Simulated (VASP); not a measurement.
# MgO (Amm2) in VASP: single point with LDA

Aim: the single point of MgO with LDA.

Program: VASP 6.6.1. These are calculated values, not measurements. Logs are shortened: lines on timing, memory, paths and dates and some standing lists are left out, and cuts for length are marked.

### Step 1. The cell of the first run

It takes space group Amm2 (No. 38, orthorhombic). Conventional cell: a = 4.161 Å, b = 5.884 Å, c = 5.884 Å, α = 90.00°, β = 90.00°, γ = 90.00°. Mg (site symmetry mm2) has 6 O at 2.01 to 2.16 Å within 2.7 Å. Within 3.1 Å of Mg (site symmetry mm2) lie 6 O at 2.08 Å and 12 Mg at 2.84 to 3.05 Å. Mg (site symmetry m) has 6 O at 2.08 Å and 12 Mg at 2.89 to 3.00 Å within 3.0 Å. Within 2.7 Å of O (site symmetry m) lie 6 Mg at 2.01 to 2.16 Å. O (site symmetry mm2) has 6 Mg at 2.08 Å within 2.8 Å. Within 2.8 Å of O (site symmetry mm2) lie 6 Mg at 2.08 Å.

### Step 2. Single point, LDA (atom 1 (Mg) moved by -0.104 Å along [1 1 0] and +0.000 Å along [0 0 1])

Input file INCAR:

```
  PREC = Accurate
  ENCUT = 840
  EDIFF = 1E-6
  ISMEAR = 0
  SIGMA = 0.05
  LREAL = F
  LASPH = T
  NELM = 120
  ALGO = Normal
  ISIF = 2
  LWAVE = F
  LCHARG = F
  GGA = CA
  NBANDS = 42
  GGA_COMPAT = F
```

Input file KPOINTS:

```
Automatic mesh
0
Gamma
  6 6 6
```

Input file POSCAR:

```
MgO
1.0
    4.1607146133      0.0000000000      0.0000000000
    0.0000000000     -4.1607146133      0.0000000000
    0.0000000000      0.0000000000     -4.1607146133
Mg O
4 4
Direct
   -0.0176746333      1.0176746333      1.0000000000
    0.5000000000      0.5000000000      1.0000000000
    0.5000000000      1.0000000000      0.5000000000
    0.0000000000      0.5000000000      0.5000000000
    0.5000000000      0.0000000000      0.0000000000
    0.0000000000      0.5000000000      0.0000000000
    0.0000000000      0.0000000000      0.5000000000
    0.5000000000      0.5000000000      0.5000000000
```

Potentials or basis: VASP PAW LDA potentials, release 64 (Mg_sv, O).

Launch:

```bash
$ cat potpaw_LDA.64/Mg_sv/POTCAR potpaw_LDA.64/O/POTCAR > POTCAR
$ mpirun -np 1 vasp_std > vasp.out
```

OUTCAR:

```text
PREC = Accurate
   ENCUT = 840
   EDIFF = 1E-6
   ISMEAR = 0
   LREAL = F
   LASPH = T
   NELM = 120
   ISIF = 2
   GGA = CA

 ion  position               nearest neighbor table
   1  0.982  0.018  0.000-   5 2.01   6 2.01   7 2.08   7 2.08
   2  0.500  0.500  0.000-   5 2.08   6 2.08   8 2.08   8 2.08   5 2.08   6 2.08
   3  0.500  0.000  0.500-   5 2.08   7 2.08   8 2.08   5 2.08   8 2.08   7 2.08
   4  0.000  0.500  0.500-   6 2.08   7 2.08   8 2.08   6 2.08   7 2.08   8 2.08
   5  0.500  0.000  0.000-   1 2.01   2 2.08   3 2.08   3 2.08   2 2.08
   6  0.000  0.500  0.000-   1 2.01   2 2.08   4 2.08   4 2.08   2 2.08
   7  0.000  0.000  0.500-   3 2.08   4 2.08   4 2.08   3 2.08   1 2.08   1 2.08
   8  0.500  0.500  0.500-   2 2.08   3 2.08   4 2.08   2 2.08   3 2.08   4 2.08

  LATTYP: Found a simple cubic cell.
 ALAT       =     4.1607146133

  Lattice vectors:

 A1 = (   4.1607146133,   0.0000000000,   0.0000000000)
 A2 = (   0.0000000000,  -4.1607146133,   0.0000000000)
 A3 = (   0.0000000000,   0.0000000000,  -4.1607146133)

Analysis of symmetry for initial positions (statically):
=====================================================================
 Subroutine PRICEL returns:
 Original cell was already a primitive cell.

 Routine SETGRP: Setting up the symmetry group for a
 simple cubic supercell.

 Subroutine GETGRP returns: Found  4 space group operations
 (whereof  4 operations were pure point group operations)
 out of a pool of 48 trial point group operations.

The static configuration has the point symmetry C_2v.

Analysis of symmetry for dynamics (positions and initial velocities):
=====================================================================
 Subroutine PRICEL returns:
 Original cell was already a primitive cell.

 Routine SETGRP: Setting up the symmetry group for a
 simple cubic supercell.

 Subroutine GETGRP returns: Found  4 space group operations
 (whereof  4 operations were pure point group operations)
 out of a pool of 48 trial point group operations.

The dynamic configuration has the point symmetry C_2v.

 Subroutine INISYM returns: Found  4 space group operations
 (whereof  4 operations are pure point group operations),
 and found     1 'primitive' translations

----------------------------------------------------------------------------------------

                                     Primitive cell

  volume of cell :      72.0284

  direct lattice vectors                    reciprocal lattice vectors
     4.160714613  0.000000000  0.000000000     0.240343329  0.000000000  0.000000000
     0.000000000 -4.160714613  0.000000000     0.000000000 -0.240343329  0.000000000
     0.000000000  0.000000000 -4.160714613     0.000000000  0.000000000 -0.240343329

  length of vectors
     4.160714613  4.160714613  4.160714613     0.240343329  0.240343329  0.240343329

  position of ions in fractional coordinates (direct lattice)
     0.982325367  0.017674633  0.000000000
     0.500000000  0.500000000  0.000000000
     0.500000000  0.000000000  0.500000000
     0.000000000  0.500000000  0.500000000
     0.500000000  0.000000000  0.000000000
     0.000000000  0.500000000  0.000000000
     0.000000000  0.000000000  0.500000000
     0.500000000  0.500000000  0.500000000

  ion indices of the primitive-cell ions
   primitive index   ion index
                 1           1
                 2           2
                 3           3
                 4           4
                 5           5
                 6           6
                 7           7
                 8           8

----------------------------------------------------------------------------------------

 KPOINTS: Automatic mesh

Automatic generation of k-mesh.
 Grid dimensions read from file:
 generate k-points for:    6    6    6

 Generating k-lattice:

  Cartesian coordinates                     Fractional coordinates (reciprocal lattice)
     0.040057221  0.000000000  0.000000000     0.166666667  0.000000000  0.000000000
     0.000000000 -0.040057221  0.000000000     0.000000000  0.166666667  0.000000000
     0.000000000  0.000000000 -0.040057221     0.000000000  0.000000000  0.166666667

  Length of vectors
     0.040057221  0.040057221  0.040057221

  Shift w.r.t. Gamma in fractional coordinates (k-lattice)
     0.000000000  0.000000000  0.000000000

 Subroutine IBZKPT returns following result:
 ===========================================

 Found     52 irreducible k-points:

 Following reciprocal coordinates:
            Coordinates               Weight
  0.000000  0.000000  0.000000      1.000000
  0.166667  0.000000  0.000000      4.000000
  0.000000  0.000000  0.166667      2.000000
  0.333333  0.000000  0.000000      4.000000
  0.000000  0.000000  0.333333      2.000000
  0.500000  0.000000  0.000000      2.000000
[... 16 lines left out ...]
  0.333333  0.000000  0.500000      4.000000
  0.500000  0.500000  0.000000      1.000000
 [... further k-points ...]
   k-points           NKPTS =     52   k-points in BZ     NKDIM =     52   number of bands    NBANDS=     42
   number of dos      NEDOS =    301   number of ions     NIONS =      8
   total plane-waves  NPLWV =  64000
   dimension x,y,z NGX =    40 NGY =   40 NGZ =   40
   dimension x,y,z NGXF=    80 NGYF=   80 NGZF=   80
   ions per type =               4   4
   NGX,Y,Z   is equivalent  to a cutoff of  15.98, 15.98, 15.98 a.u.
   NGXF,Y,Z  is equivalent  to a cutoff of  31.96, 31.96, 31.96 a.u.
 SYSTEM =  unknown system
   PREC   = accura    normal or accurate (medium, high low for compatibility)
   ISTART =      0    job   : 0-new  1-cont  2-samecut
   ICHARG =      2    charge: 1-file 2-atom 10-const
   ISPIN  =      1    spin polarized calculation?
   LNONCOLLINEAR =      F non collinear calculations
   LSORBIT =      F    spin-orbit coupling
   LASPH  =      T    aspherical Exc in radial PAW
   ENCUT  =  840.0 eV  61.74 Ry    7.86 a.u.   9.83  9.83  9.83*2*pi/ulx,y,z
   NELM   =    120;   NELMIN=  2; NELMDL= -5     # of ELM steps
   EDIFF  = 0.1E-05   stopping-criterion for ELM
   LREAL  =      F    real-space projection
   EDIFFG = 0.1E-04   stopping-criterion for IOM
   NSW    =      0    number of steps for IOM
   IBRION =     -1    ionic relax: 0-MD 1-quasi-New 2-CG
   NFREE  =      0    steps in history (QN), initial steepest desc. (CG)
   ISIF   =      2    stress and relaxation
   ISYM   =      2    0-nonsym 1-usesym 2-fastsym
   POTIM  = 0.5000    time-step for ionic-motion
   TEBEG  =    0.0;   TEEND  =   0.0 temperature during run
   PSTRESS=    0.0 pullay stress
   NELECT =      64.0000    total number of electrons
   NUPDOWN=      -1.0000    fix difference up-down
   EMIN   =  10.00;   EMAX   =-10.00  energy-range for DOS
   EFERMI =   0.00;   METHOD = LEGACY
   ISMEAR =     0;   SIGMA  =   0.05  broadening in eV -4-tet -1-fermi 0-gaus
   EFERMI_NEDOS =   21; number of points for ismear=-14 and -15
   IALGO  =     38    algorithm
   IMIX   =      4    mixing-type and parameters
     AMIX     =   0.40;   BMIX     =  1.00
     AMIX_MAG =   1.60;   BMIX_MAG =  1.00
  volume/ion in A,a.u.               =       9.00        60.76
  Fermi-wavevector in a.u.,A,eV,Ry     =   1.573863  2.974170 33.702235  2.477044
  Thomas-Fermi vector in A             =   2.675083
   LORBIT       =      0    0 simple, 1 ext, 2 COOP (PROOUT), +10 PAW based schemes
   GGA     = CA    functional components
   LHFCALC =     F    Hartree Fock is set to
   AEXX    =    0.0000 exact exchange contribution
   IVDW    =     0    specifies the selected vdW correction
   LEPSILON=     F    determine dielectric tensor
   LRPA    =     F    only Hartree local field effects (RPA)
 non-spin polarized calculation
 Gauss-broadening in eV      SIGMA  =   0.05
  energy-cutoff  :      840.00
  volume of cell :       72.03
 maximum number of plane-waves:      4012
   NGX = 19   NGY = 19   NGZ = 19

 number of electron      63.9999994 magnetization

 Free energy of the ion-electron system (eV)
  ---------------------------------------------------
  ext. energy  EPLUGINS =         0.00000000
  ---------------------------------------------------
  free energy    TOTEN  =       -52.87576615 eV

  energy without entropy =      -52.87576615  energy(sigma->0) =      -52.87576615

 E-fermi :   3.1352     XC(G=0): -12.1234

 val. band max:        2.8493725943   @ k =   0.0000   0.0000   0.0000
 cond. band min:       7.8814833918   @ k =   0.0000   0.0000   0.0000
 fundamental gap:      5.0321107975
 Fermi energy:         3.1351824664

 k-point     1 :       0.0000    0.0000    0.0000
  band No.  band energies     occupation
      1     -68.3697      2.00000
      2     -68.3572      2.00000
      3     -68.3537      2.00000
      4     -68.3423      2.00000
      5     -35.9154      2.00000
      6     -35.9143      2.00000
[... 34 lines left out ...]
     41      16.1389      0.00000
     42      16.1402      0.00000

 k-point     2 :       0.1667    0.0000    0.0000
  band No.  band energies     occupation
      1     -68.3688      2.00000
      2     -68.3574      2.00000
      3     -68.3544      2.00000
      4     -68.3426      2.00000
      5     -35.9115      2.00000
      6     -35.9108      2.00000
[... 34 lines left out ...]
     41      15.9770      0.00000
     42      16.1802      0.00000

 k-point     3 :       0.0000    0.0000    0.1667
  band No.  band energies     occupation
      1     -68.3688      2.00000
      2     -68.3580      2.00000
      3     -68.3538      2.00000
      4     -68.3427      2.00000
      5     -35.9119      2.00000
      6     -35.9095      2.00000
[... 34 lines left out ...]
     41      15.9746      0.00000
     42      16.1825      0.00000

 k-point     4 :       0.3333    0.0000    0.0000
  band No.  band energies     occupation
      1     -68.3671      2.00000
      2     -68.3581      2.00000
      3     -68.3555      2.00000
      4     -68.3431      2.00000
      5     -35.9018      2.00000
      6     -35.9012      2.00000
[... 844 lines left out ...]
     41      16.1133      0.00000
     42      16.1838      0.00000

 k-point    23 :       0.3333    0.0000    0.5000
  band No.  band energies     occupation
      1     -68.3641      2.00000
      2     -68.3596      2.00000
      3     -68.3557      2.00000
      4     -68.3441      2.00000
      5     -35.9027      2.00000
      6     -35.9012      2.00000
[... 34 lines left out ...]
     41      16.1333      0.00000
     42      16.1578      0.00000

 k-point    24 :       0.5000    0.5000    0.0000
  band No.  band energies     occupation
      1     -68.3640      2.00000
      2     -68.3579      2.00000
      3     -68.3577      2.00000
      4     -68.3443      2.00000
      5     -35.9024      2.00000
      6     -35.8996      2.00000
[... 34 lines left out ...]
     41      16.8580      0.00000
     42      17.0720      0.00000

 [... further k-points ...]
[... 5 lines left out ...]
  --------------------------------------------------------------------------------------
  -------------------------------------------------------------------------------------
  Total        0.4377597      0.4377597      0.2056361     -0.0106956      0.0000000      0.0000000
  in kB        9.7373903      9.7373903      4.5741046     -0.2379091      0.0000000      0.0000000
  external PRESSURE =       8.0162951 kB  Pullay stress =       0.0000000 kB

 VOLUME and BASIS-vectors are now :
 -----------------------------------------------------------------------------
  energy-cutoff  :      840.00
  volume of cell :       72.03
      direct lattice vectors                 reciprocal lattice vectors
     4.160714613  0.000000000  0.000000000     0.240343329  0.000000000  0.000000000
     0.000000000 -4.160714613  0.000000000     0.000000000 -0.240343329  0.000000000
     0.000000000  0.000000000 -4.160714613     0.000000000  0.000000000 -0.240343329

 POSITION                                       TOTAL-FORCE (eV/Angst)
 -----------------------------------------------------------------------------------
      4.08718     -0.07354      0.00000         0.797194      0.797194      0.000000
      2.08036     -2.08036      0.00000        -0.203183     -0.203183      0.000000
      2.08036      0.00000     -2.08036        -0.199867      0.061047      0.000000
      0.00000     -2.08036     -2.08036         0.061047     -0.199867      0.000000
      2.08036      0.00000      0.00000        -0.259998     -0.106945      0.000000
      0.00000     -2.08036      0.00000        -0.106945     -0.259998      0.000000
      0.00000      0.00000     -2.08036        -0.110767     -0.110767      0.000000
      2.08036     -2.08036     -2.08036         0.022518      0.022518      0.000000
 -----------------------------------------------------------------------------------
    total drift:                                0.000291      0.000291      0.000000

  FREE ENERGIE OF THE ION-ELECTRON SYSTEM (eV)
  ---------------------------------------------------
  free  energy   TOTEN  =       -52.8757661477 eV

  energy  without entropy=      -52.8757661477  energy(sigma->0) =      -52.87576615
```

Run time: 3.1 min. Hardware: 1 thread of Intel Xeon Platinum 8259CL at 2.50GHz (Skylake/Cascade Lake), shared host; peak memory 0.35 GiB.

Results:

```
Free energy            : -52.8758 eV
Pressure               : 0.8 GPa
Largest force          : 1.127 eV/Å
Band gap on the k mesh : 5.03 eV
```

Forces in eV/Å, atoms in the order of the input:
```
Mg   0.797  0.797  0.000
Mg  -0.203 -0.203  0.000
Mg  -0.200  0.061  0.000
Mg   0.061 -0.200  0.000
O   -0.260 -0.107  0.000
O   -0.107 -0.260  0.000
O   -0.111 -0.111  0.000
O    0.023  0.023  0.000
```

Stress tensor (GPa, compression positive):
```
 0.97 -0.02  0.00
-0.02  0.97  0.00
 0.00  0.00  0.46
```

Caveat: the cell differs from its parent crystal (atom 1 (Mg) moved by -0.104 Å along [1 1 0] and +0.000 Å along [0 0 1]); forces of over 1 eV/Å act on the atoms, so gaps and moduli don't describe the material at rest.
